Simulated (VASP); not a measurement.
Ta:

```
Ta
1.0
    10.20100    0.00000    0.00000
     0.00000   10.20100    0.00000
     0.00000    0.00000    5.30750
Ta
30
Direct
  0.50000 0.00000 0.24700
  0.00000 0.50000 0.75300
  0.76110 0.06740 0.24630
  0.06740 0.23890 0.75370
  0.23890 0.93260 0.24630
  0.93260 0.76110 0.75370
  0.26110 0.43260 0.75370
  0.56740 0.26110 0.24630
  0.73890 0.56740 0.75370
  0.43260 0.73890 0.24630
  0.03430 0.12860 0.24150
  0.12860 0.96570 0.75850
  0.96570 0.87140 0.24150
  0.87140 0.03430 0.75850
  0.53430 0.37140 0.75850
  0.62860 0.53430 0.24150
  0.46570 0.62860 0.75850
  0.37140 0.46570 0.24150
  0.10430 0.39570 0.24500
  0.39570 0.89570 0.75500
  0.89570 0.60430 0.24500
  0.60430 0.10430 0.75500
  0.81863 0.31862 0.00000
  0.31862 0.18138 0.00000
  0.18138 0.68137 0.00000
  0.68137 0.81863 0.00000
  0.81863 0.31862 0.50000
  0.31862 0.18138 0.50000
  0.18138 0.68137 0.50000
  0.68137 0.81863 0.50000
```

| Item | Value |
| --- | --- |
| Program | VASP 6.6.1 |
| Task | relaxation of cell and atoms |
| Functional | LDA |
| Potentials or basis | VASP PAW LDA potentials, release 64 (Ta_pv) |
| Cutoff | 600 eV |
| k mesh | 3 × 3 × 6 |
| Occupations | gaussian, width 0.2 eV |
| Spin | no spin polarisation |

At the start: pressure -7.8 GPa; volume 18.41 Å³/atom.

Problem. How do energy, volume and symmetry change on relaxing?

Solution. Over 16 steps the energy falls by 23.6 meV/atom and the volume is 17.69 Å³/atom (-3.9 %); space group P-42_1m (No. 113, to 0.1 Å) before, P4_2/mnm (No. 136, to 0.1 Å).

The path:
| step | energy change (eV) | largest force (eV/Å) | pressure (GPa) | volume (Å³) |
| --- | --- | --- | --- | --- |
| 1 | 0.0000 | 0.5054 | -7.84 | 552.30 |
| 2 | 2.6376 | 0.4171 | 24.19 | 483.35 |
| 3 | -0.5905 | 0.4671 | 0.13 | 530.75 |
| 4 | -0.5913 | 0.4649 | 0.42 | 530.02 |
| 5 | -0.6984 | 0.1301 | 0.21 | 530.10 |
| 6 | -0.7042 | 0.0970 | 0.18 | 530.12 |
| 7 | -0.7061 | 0.0576 | -0.39 | 531.53 |
| 8 | -0.7067 | 0.0363 | -0.21 | 531.07 |
| 9 | -0.7075 | 0.0668 | 0.15 | 530.15 |
| 10 | -0.7077 | 0.0513 | 0.06 | 530.43 |
| 11 | -0.7084 | 0.0205 | 0.00 | 530.52 |
| 12 | -0.7085 | 0.0211 | -0.01 | 530.54 |
| 13 | -0.7087 | 0.0129 | 0.01 | 530.49 |
| 14 | -0.7088 | 0.0114 | 0.03 | 530.43 |
| 15 | -0.7089 | 0.0090 | -0.07 | 530.69 |
| 16 | -0.7089 | 0.0093 | -0.06 | 530.66 |

Final structure:
```
Ta
1.0
    10.03923    0.00000    0.00000
     0.00000   10.03923    0.00000
     0.00000    0.00000    5.26519
Ta
30
Direct
  0.50000 0.00000 0.25206
  0.00000 0.50000 0.74794
  0.76131 0.06689 0.25162
  0.06689 0.23869 0.74838
  0.23869 0.93311 0.25162
  0.93311 0.76131 0.74838
  0.26131 0.43311 0.74838
  0.56689 0.26131 0.25162
  0.73869 0.56689 0.74838
  0.43311 0.73869 0.25162
  0.03513 0.12917 0.24850
  0.12917 0.96487 0.75150
  0.96487 0.87083 0.24850
  0.87083 0.03513 0.75150
  0.53513 0.37083 0.75150
  0.62917 0.53513 0.24850
  0.46487 0.62917 0.75150
  0.37083 0.46487 0.24850
  0.10504 0.39496 0.24744
  0.39496 0.89496 0.75256
  0.89496 0.60504 0.24744
  0.60504 0.10504 0.75256
  0.81850 0.31850 0.00052
  0.31850 0.18150 0.99948
  0.18150 0.68150 0.00052
  0.68150 0.81850 0.99948
  0.81849 0.31849 0.49873
  0.31849 0.18151 0.50127
  0.18151 0.68151 0.49873
  0.68151 0.81849 0.50127
```

The LDA cell relaxation behind this (30 atoms in its input) took 61 min on one NVIDIA H100 GPU, with one MPI rank of AMD EPYC 7R13 (Zen 3). The command was `mpirun -np 1 vasp_std > vasp.out`. The host and GPU were shared with other jobs, which can slow a run.
